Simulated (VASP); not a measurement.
# Si8O in VASP: single point with PBE+D3(BJ)

Aim: the single point of Si8O with PBE+D3(BJ).

All numbers are computed with VASP 6.6.1; they aren't measurements. Logs are shortened: lines on timing, memory, paths and dates and some standing lists are left out, and cuts for length are marked.

## Step 1: The cell of the first run

The cell holds a slab with vacuum, 9 atoms: a = 3.816 Å, b = 6.313 Å, c = 21.232 Å, α = 90.00°, β = 90.00°, γ = 90.00°.

## Step 2: Single point, PBE+D3(BJ), collinear spin, ferromagnetic start

The input, INCAR:

```
PREC = Accurate ; ENCUT = 520
EDIFF = 1E-6 ; ISMEAR = 0
SIGMA = 0.05 ; LREAL = False
LASPH = True ; NELM = 150
ALGO = Normal ; ISIF = 2
LWAVE = False ; LCHARG = True
ISPIN = 2 ; MAGMOM = 0 0 0 0 0 0 0 0 2
LORBIT = 11 ; LDIPOL = True
IDIPOL = 3 ; DIPOL = 0.5 0.5 0.317
GGA = PE ; IVDW = 12
LELF = True ; LVHAR = True
LVACPOTAV = True ; NBANDS = 33
```

The input, KPOINTS:

```
Automatic mesh
0
Gamma
  7 4 1
```

The input, POSCAR:

```
Si8O
1.0
    3.8155170162      0.0000000000      0.0000000000
    0.0000000000      6.3129357571      0.0000000000
    0.0000000000      0.0000000000     21.2318711493
Si O
8 1
Direct
    0.0000000000      0.9369021391      0.1883960190
    0.0000000000      0.5630978609      0.1883960190
    0.5000000000      0.4369021391      0.2402729770
    0.5000000000      0.0630978609      0.2402729770
    0.5000000000      0.9332664458      0.3446595289
    0.5000000000      0.5667335542      0.3446595289
    0.0000000000      0.4266292824      0.3877129383
    0.0000000000      0.0733707176      0.3877129383
    0.0000000000      0.7599626157      0.5290099526
```

Potentials or basis: VASP PAW PBE potentials, release 64 (Si, O).

Run with:

```sh
$ cat potpaw_PBE.64/Si/POTCAR potpaw_PBE.64/O/POTCAR > POTCAR
$ mpirun -np 1 vasp_std > vasp.out
```

OUTCAR:

```text
PREC = Accurate
   ENCUT = 520
   EDIFF = 1E-6
   ISMEAR = 0
   LREAL = False
   LASPH = True
   NELM = 150
   ISIF = 2
   ISPIN = 2
   LORBIT = 11
   GGA = PE
   IVDW = 12
 IVDW          = 12

 ion  position               nearest neighbor table
   1  0.000  0.937  0.188-   4 2.34   4 2.34   2 2.36
   2  0.000  0.563  0.188-   3 2.34   3 2.34   1 2.36
   3  0.500  0.437  0.240-   2 2.34   2 2.34   4 2.36   6 2.36
   4  0.500  0.063  0.240-   1 2.34   1 2.34   3 2.36   5 2.36
   5  0.500  0.933  0.345-   8 2.29   8 2.29   6 2.31   4 2.36
   6  0.500  0.567  0.345-   7 2.29   7 2.29   5 2.31   3 2.36
   7  0.000  0.427  0.388-   8 2.23   6 2.29   6 2.29
   8  0.000  0.073  0.388-   7 2.23   5 2.29   5 2.29
   9  0.000  0.760  0.529-

  LATTYP: Found a simple orthorhombic cell.
 ALAT       =     3.8155170162
 B/A-ratio  =     1.6545426820
 C/A-ratio  =     5.5646118361

  Lattice vectors:

 A1 = (   3.8155170162,   0.0000000000,   0.0000000000)
 A2 = (   0.0000000000,   6.3129357571,   0.0000000000)
 A3 = (   0.0000000000,   0.0000000000,  21.2318711493)

Analysis of symmetry for initial positions (statically):
=====================================================================
 Subroutine PRICEL returns:
 Original cell was already a primitive cell.

 Routine SETGRP: Setting up the symmetry group for a
 simple orthorhombic supercell.

 Subroutine GETGRP returns: Found  2 space group operations
 (whereof  2 operations were pure point group operations)
 out of a pool of  8 trial point group operations.

The static configuration has the point symmetry C_1h.

Analysis of symmetry for dynamics (positions and initial velocities):
=====================================================================
 Subroutine PRICEL returns:
 Original cell was already a primitive cell.

 Routine SETGRP: Setting up the symmetry group for a
 simple orthorhombic supercell.

 Subroutine GETGRP returns: Found  2 space group operations
 (whereof  2 operations were pure point group operations)
 out of a pool of  8 trial point group operations.

The dynamic configuration has the point symmetry C_1h.

Analysis of structural, dynamic, and magnetic symmetry:
=====================================================================
 Subroutine PRICEL returns:
 Original cell was already a primitive cell.

 Routine SETGRP: Setting up the symmetry group for a
 simple orthorhombic supercell.

 Subroutine GETGRP returns: Found  2 space group operations
 (whereof  2 operations were pure point group operations)
 out of a pool of  8 trial point group operations.

The overall configuration has the point symmetry C_1h.

 Subroutine INISYM returns: Found  2 space group operations
 (whereof  2 operations are pure point group operations),
 and found     1 'primitive' translations

----------------------------------------------------------------------------------------

                                     Primitive cell

  volume of cell :     511.4145

  direct lattice vectors                    reciprocal lattice vectors
     3.815517016  0.000000000  0.000000000     0.262087679  0.000000000  0.000000000
     0.000000000  6.312935757  0.000000000     0.000000000  0.158404907  0.000000000
     0.000000000  0.000000000 21.231871149     0.000000000  0.000000000  0.047099005

  length of vectors
     3.815517016  6.312935757 21.231871149     0.262087679  0.158404907  0.047099005

  position of ions in fractional coordinates (direct lattice)
     0.000000000  0.936902139  0.188396019
     0.000000000  0.563097861  0.188396019
     0.500000000  0.436902139  0.240272977
     0.500000000  0.063097861  0.240272977
     0.500000000  0.933266446  0.344659529
     0.500000000  0.566733554  0.344659529
     0.000000000  0.426629282  0.387712938
     0.000000000  0.073370718  0.387712938
     0.000000000  0.759962616  0.529009953

  ion indices of the primitive-cell ions
   primitive index   ion index
                 1           1
                 2           2
                 3           3
                 4           4
                 5           5
                 6           6
                 7           7
                 8           8
                 9           9

[... 52 lines left out ...]
   ISPIN  =      2    spin polarized calculation?
   LNONCOLLINEAR =      F non collinear calculations
   LSORBIT =      F    spin-orbit coupling
   LASPH  =      T    aspherical Exc in radial PAW
   ENCUT  =  520.0 eV  38.22 Ry    6.18 a.u.   7.09 11.74 39.48*2*pi/ulx,y,z
   NELM   =    150;   NELMIN=  2; NELMDL= -5     # of ELM steps
   EDIFF  = 0.1E-05   stopping-criterion for ELM
   LREAL  =      F    real-space projection
   EDIFFG = 0.1E-04   stopping-criterion for IOM
   NSW    =      0    number of steps for IOM
   IBRION =     -1    ionic relax: 0-MD 1-quasi-New 2-CG
   NFREE  =      0    steps in history (QN), initial steepest desc. (CG)
   ISIF   =      2    stress and relaxation
   ISYM   =      2    0-nonsym 1-usesym 2-fastsym
   POTIM  = 0.5000    time-step for ionic-motion
   TEBEG  =    0.0;   TEEND  =   0.0 temperature during run
   PSTRESS=    0.0 pullay stress
   NELECT =      38.0000    total number of electrons
   NUPDOWN=      -1.0000    fix difference up-down
   EMIN   =  10.00;   EMAX   =-10.00  energy-range for DOS
   EFERMI =   0.00;   METHOD = LEGACY
   ISMEAR =     0;   SIGMA  =   0.05  broadening in eV -4-tet -1-fermi 0-gaus
   EFERMI_NEDOS =   21; number of points for ismear=-14 and -15
   IALGO  =     38    algorithm
   IMIX   =      4    mixing-type and parameters
     AMIX     =   0.40;   BMIX     =  1.00
     AMIX_MAG =   1.60;   BMIX_MAG =  1.00
  volume/ion in A,a.u.               =      56.82       383.47
  Fermi-wavevector in a.u.,A,eV,Ry     =   0.688248  1.300600  6.444882  0.473685
  Thomas-Fermi vector in A             =   1.768994
   LORBIT       =     11    0 simple, 1 ext, 2 COOP (PROOUT), +10 PAW based schemes
   GGA     = PE    functional components
   LHFCALC =     F    Hartree Fock is set to
   AEXX    =    0.0000 exact exchange contribution
   IVDW    =    12    specifies the selected vdW correction
   LEPSILON=     F    determine dielectric tensor
   LRPA    =     F    only Hartree local field effects (RPA)
 spin polarized calculation
 Gauss-broadening in eV      SIGMA  =   0.05
  energy-cutoff  :      520.00
  volume of cell :      511.41
 maximum number of plane-waves:     13806
   NGX = 15   NGY = 23   NGZ = 79

 dipolmoment           0.000000      0.000000     -0.032348 electrons x Angstroem

 number of electron      38.0000001 magnetization       1.6519666

 dipolmoment           0.000000      0.000000      0.307991 electrons x Angstroem

 Free energy of the ion-electron system (eV)
  ---------------------------------------------------
  ext. energy  EPLUGINS =         0.00000000
  ---------------------------------------------------
  free energy    TOTEN  =       -41.67815330 eV

  energy without entropy =      -41.67333989  energy(sigma->0) =      -41.67574659

 E-fermi :  -2.0089     XC(G=0):  -3.9912

 val. band max:       -2.0093795423   @ k =   0.1429   0.2500   0.0000
 cond. band min:      -2.0007804753   @ k =   0.2857   0.0000   0.0000
 fundamental gap:      0.0085990670
 Fermi energy:        -2.0088570935

 spin component 1

 k-point     1 :       0.0000    0.0000    0.0000
  band No.  band energies     occupation
      1     -19.6108      1.00000
      2     -13.6821      1.00000
      3     -12.3614      1.00000
      4     -11.3111      1.00000
      5      -9.9106      1.00000
      6      -9.2796      1.00000
[... 397 lines left out ...]
     30       2.7587      0.00000
     31       3.0999      0.00000
 Fermi energy:        -2.0088570935

 spin component 2

 k-point     1 :       0.0000    0.0000    0.0000
  band No.  band energies     occupation
      1     -16.6101      1.00000
      2     -13.6847      1.00000
      3     -12.3683      1.00000
      4     -11.3212      1.00000
      5      -9.9223      1.00000
      6      -9.2770      1.00000
[... 397 lines left out ...]
     30       2.7553      0.00000
     31       3.0973      0.00000
 [bands above 31 left out]

------------------------ aborting loop because EDIFF is reached ----------------------------------------

 Edisp (eV)   -2.14613

 E8    (eV) :    -0.9237

  FORCE on cell =-STRESS in cart. coord.  units (eV):
  Direction    XX          YY          ZZ          XY          YZ          ZX
  --------------------------------------------------------------------------------------
  -------------------------------------------------------------------------------------
  Total       1.69009    -1.54734    -3.11728     0.00000     0.01386     0.00000
  in kB       5.29476    -4.84756    -9.76593     0.00000     0.04341     0.00000
  external pressure =       -3.11 kB  Pullay stress =        0.00 kB

 VOLUME and BASIS-vectors are now :
 -----------------------------------------------------------------------------
  energy-cutoff  :      520.00
  volume of cell :      511.41
      direct lattice vectors                 reciprocal lattice vectors
     3.815517016  0.000000000  0.000000000     0.262087679  0.000000000  0.000000000
     0.000000000  6.312935757  0.000000000     0.000000000  0.158404907  0.000000000
     0.000000000  0.000000000 21.231871149     0.000000000  0.000000000  0.047099005

 POSITION                                       TOTAL-FORCE (eV/Angst)
 -----------------------------------------------------------------------------------
      0.00000      5.91460      4.00000         0.000000     -0.778449      0.606664
      0.00000      3.55480      4.00000         0.000000      0.780134      0.618142
      1.90776      2.75814      5.10144         0.000000     -0.014721     -0.628352
      1.90776      0.39833      5.10144         0.000000      0.020577     -0.622219
      1.90776      5.89165      7.31777         0.000000     -0.004394      0.082012
      1.90776      3.57775      7.31777         0.000000     -0.011056      0.071284
      0.00000      2.69328      8.23187         0.000000      0.237821      0.212287
      0.00000      0.46318      8.23187         0.000000     -0.238247      0.216298
      0.00000      4.79760     11.23187         0.000000      0.008336     -0.556116
 -----------------------------------------------------------------------------------
    total drift:                               -0.000000     -0.000027      0.000523

  FREE ENERGIE OF THE ION-ELECTRON SYSTEM (eV)
  ---------------------------------------------------
  free  energy   TOTEN  =       -43.8242843835 eV

  energy  without entropy=      -43.8194709724  energy(sigma->0) =      -43.82187768

 vacuum level on the upper side and lower side of the slab         5.002         2.690

 total charge

# of ion       s       p       d       tot
------------------------------------------
    1        0.790   0.852   0.000   1.641
    2        0.790   0.852   0.000   1.641
    3        0.762   0.907   0.000   1.669
    4        0.762   0.907   0.000   1.668
    5        0.758   0.945   0.000   1.702
    6        0.758   0.944   0.000   1.702
    7        0.784   0.897   0.000   1.682
    8        0.785   0.895   0.000   1.679
    9        1.616   2.979   0.000   4.595
--------------------------------------------------
tot          7.803  10.176   0.000  17.980

 magnetization (x)

# of ion       s       p       d       tot
------------------------------------------
    1       -0.005  -0.016   0.000  -0.020
    2       -0.002  -0.001   0.000  -0.003
    3       -0.001  -0.003   0.000  -0.003
    4       -0.000  -0.002   0.000  -0.002
    5       -0.001  -0.003   0.000  -0.004
    6       -0.000  -0.001   0.000  -0.001
    7       -0.001  -0.005   0.000  -0.007
    8        0.000   0.004   0.000   0.005
    9        0.015   1.345   0.000   1.359
--------------------------------------------------
tot          0.005   1.319   0.000   1.324
```

Run time: 11 min. Hardware: 1 thread of Intel Xeon 6975P-C (Granite Rapids), shared host; peak memory 0.81 GiB.

What came out:

* Free energy: -43.8243 eV
* Largest force: 0.995 eV/Å
* Net moment: 1.65 μB per cell
* Site moments: Si -0.02, -0.00, -0.01, +0.01 (each value once); O +1.36 μB
* Valence electrons inside the program's atomic spheres: Si 1.64, 1.67, 1.70, 1.68 (each value once); O 4.59
* Dispersion energy per atom: -0.238 eV

Forces on the atoms (eV/Å):
```
Si   0.000 -0.778  0.607
Si   0.000  0.780  0.618
Si   0.000 -0.015 -0.628
Si   0.000  0.021 -0.622
Si   0.000 -0.004  0.082
Si   0.000 -0.011  0.071
Si   0.000  0.238  0.212
Si   0.000 -0.238  0.216
O    0.000  0.008 -0.556
```

Levels at points of the mesh, in eV from the Fermi level:
Spin up:
```csv
k point,band 17,band 18,band 19,band 20,band 21,band 22,band 23,band 24
"(0.00, 0.00, 0.00)",-1.04,-0.86,-0.12,0.17,0.34,1.27,1.71,2.22
"(0.00, 0.50, 0.00)",-1.09,-1.07,-1.04,-0.89,0.77,1.19,1.92,2.05
```
Spin down:
```tsv
k point	band 14	band 15	band 16	band 17	band 18	band 19	band 20	band 21	band 22	band 23
(0.00, 0.00, 0.00)	-1.05	-0.91	-0.41	-0.19	-0.12	0.29	0.37	0.91	1.26	1.70
(0.00, 0.50, 0.00)	-1.18	-1.10	-1.06	-1.05	-0.45	0.04	0.77	0.91	1.21	1.91
```
